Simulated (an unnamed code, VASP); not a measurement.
Ga4TeO in VASP and in the unnamed code

The input INCAR:

```
PREC = Accurate ; ENCUT = 600
EDIFF = 1E-6 ; ISMEAR = 0
SIGMA = 0.1 ; LREAL = F
LASPH = T ; NELM = 80
ALGO = Fast ; ISIF = 3
LWAVE = F ; LCHARG = F
GGA = PE ; IBRION = 2
NSW = 90 ; EDIFFG = -0.04
```

The input KPOINTS:

```
Automatic mesh
0
Gamma
  6 6 4
```

POSCAR

```
Ga4TeO
1.0
    5.5733924400      0.0000000000      0.0000000000
   -2.7866962200      4.8266994400      0.0000000000
    0.0000000000      0.0000000000      4.8469387900
Ga Te O
4 1 1
Direct
    0.3333333300      0.6666666700      0.2513975800
    0.3333333300      0.6666666700      0.7486024200
    0.6666666700      0.3333333300      0.7486024200
    0.6666666700      0.3333333300      0.2513975800
    0.0000000000      0.0000000000      0.0000000000
    0.0000000000      0.0000000000      0.5000000000
```

Input for the unnamed code:

```yaml
crystal:
  lattice:
    - [5.57339244, 0.0, 0.0]
    - [-2.78669622, 4.82669944, 0.0]
    - [0.0, 0.0, 4.84693879]
  atoms:
    - { symbol: Ga, position: [0.33333333, 0.66666667, 0.25139758] }
    - { symbol: Ga, position: [0.33333333, 0.66666667, 0.74860242] }
    - { symbol: Ga, position: [0.66666667, 0.33333333, 0.74860242] }
    - { symbol: Ga, position: [0.66666667, 0.33333333, 0.25139758] }
    - { symbol: Te, position: [0.0, 0.0, 0.0] }
    - { symbol: O, position: [0.0, 0.0, 0.5] }
basis:
  ecutwfc: 420
kpoints:
  mp_grid: { grid: [6, 6, 4] }
hamiltonian:
  xc: pbe
scf:
  occupations: { method: gaussian, width: 0.1 }
  lower_state_search: "off"
output:
  forces: true
  stress: true
  eigenvalues: true
relax:
  adjacent_minimum: "off"
  f_tol: 0.04
  max_steps: 70
  cell: { stress_tol: 0.4 }
```

Alike in both runs: task relaxation of cell and atoms; functional PBE; k mesh 6 × 6 × 4; occupations gaussian, width 0.1 eV; no spin polarisation.

```csv
,VASP,unnamed code
version,VASP 6.6.1,unnamed code
potentials or method,"VASP PAW PBE potentials, release 64 (Ga_d, Te, O)","scalar-relativistic, plane waves, PAW"
plane-wave cutoff (eV),600,420
valence electrons in the cell,64,74
```

|  | VASP | unnamed code | unnamed code less VASP |
| --- | --- | --- | --- |
| gap on the k mesh at the Fermi level, each at its own relaxed structure (eV) | none | none | - |
| relaxed volume (Å³/atom) | 19.50 | 19.55 | +0.044 |
| relaxed length of the cell vector where the two differ most in proportion (Å) | 5.166 | 5.174 | +0.0075 |

A gap of «none» marks a metal or a gap that the smearing closes. VASP's potentials hold 64 valence electrons a cell and the unnamed code's 74, so a difference there can come from the potentials and not from the codes.

Spin-orbit coupling is off throughout.

Cost of the runs:

- unnamed code: 71 s of wall time on 1 thread of an Arm Neoverse V1, started by `dft run input.yaml --threads 1 --pin off --max-ram 2560MiB --backend cpu --events-out ev --progress --plain --runs-dir out`.

Each time is that of a single run on a shared host, so it is rough. The unnamed code's time covers its whole relaxation, of 7 steps. The unnamed code was a development build.
